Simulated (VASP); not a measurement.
Wanted: the native input for a VASP 6.6.1 run.

| Quantity | Value |
| --- | --- |
| Task | relaxation of shape and atoms at fixed volume |
| Functional | PBE |
| Potentials or basis | VASP PAW PBE potentials, release 64 (Al, B, P) |
| Cutoff | 500 eV |
| k mesh | 12 × 12 × 2 |
| Occupations | gaussian, width 0.1 eV |
| Spin | no spin polarisation |
| Dipole correction | no |
| Further INCAR settings | ALGO = Normal; EDIFF = 1e-07; IBRION = 2; EDIFFG = -0.01; NSW = 50; ISIF = 4 |

The structure of Al4B3P lies in POSCAR:

```
Al4B3P
1.0
    2.9803602899      0.0000000000      0.0000000000
   -1.4901801449      2.5810677235      0.0000000000
    0.0000000000      0.0000000000     23.2862241015
Al B P
8 6 2
Direct
    0.6666666667      0.3333333333      0.3616294476
    0.0000000000      0.0000000000      0.7918485108
    0.0000000000      0.0000000000      0.2081514892
    0.0000000000      0.0000000000      0.9304626689
    0.0000000000      0.0000000000      0.0695373311
    0.3333333333      0.6666666667      0.6383705524
    0.3333333333      0.6666666667      0.4540121975
    0.6666666667      0.3333333333      0.5459878025
    0.6666666667      0.3333333333      0.8626510408
    0.3333333333      0.6666666667      0.8599801604
    0.3333333333      0.6666666667      0.1373489592
    0.6666666667      0.3333333333      0.1400198396
    0.3333333333      0.6666666667      0.9992897048
    0.6666666667      0.3333333333      0.0007102952
    0.3333333333      0.6666666667      0.2830301385
    0.6666666667      0.3333333333      0.7169698615
```

The input as run:

INCAR

```
SYSTEM = Al4B3P
PREC = Accurate
ENCUT = 500
EDIFF = 1E-7
ISMEAR = 0
SIGMA = 0.1
LREAL = .False.
LASPH = .True.
NELM = 120
ALGO = Normal
ISIF = 4
LWAVE = .False.
LCHARG = .False.
GGA = PE
IBRION = 2
NSW = 50
EDIFFG = -0.01
GGA_COMPAT = .False.
NELMIN = 4
```

KPOINTS

```
regular mesh
0
Gamma
  12 12 2
  0 0 0
```

Potentials or basis: VASP PAW PBE potentials, release 64 (Al, B, P).

The run is started by

```console
$ cat potpaw_PBE.64/Al/POTCAR potpaw_PBE.64/B/POTCAR potpaw_PBE.64/P/POTCAR > POTCAR
$ mpirun -np 1 vasp_std > vasp.out
```

It gave:

```
Energy gained by relaxing    : 0.2 meV/atom
Ionic steps                  : 12
Pressure after relaxing      : 8.4 GPa
Largest force after relaxing : 0.010 eV/Å
Band gap on the k mesh       : zero (bands 26 and 27 overlap by 4.46 eV)
```

Wall time 52 min on 1 thread of Oxide Virtual Turin-like Processor, on a shared host, peak memory 0.4 GiB.
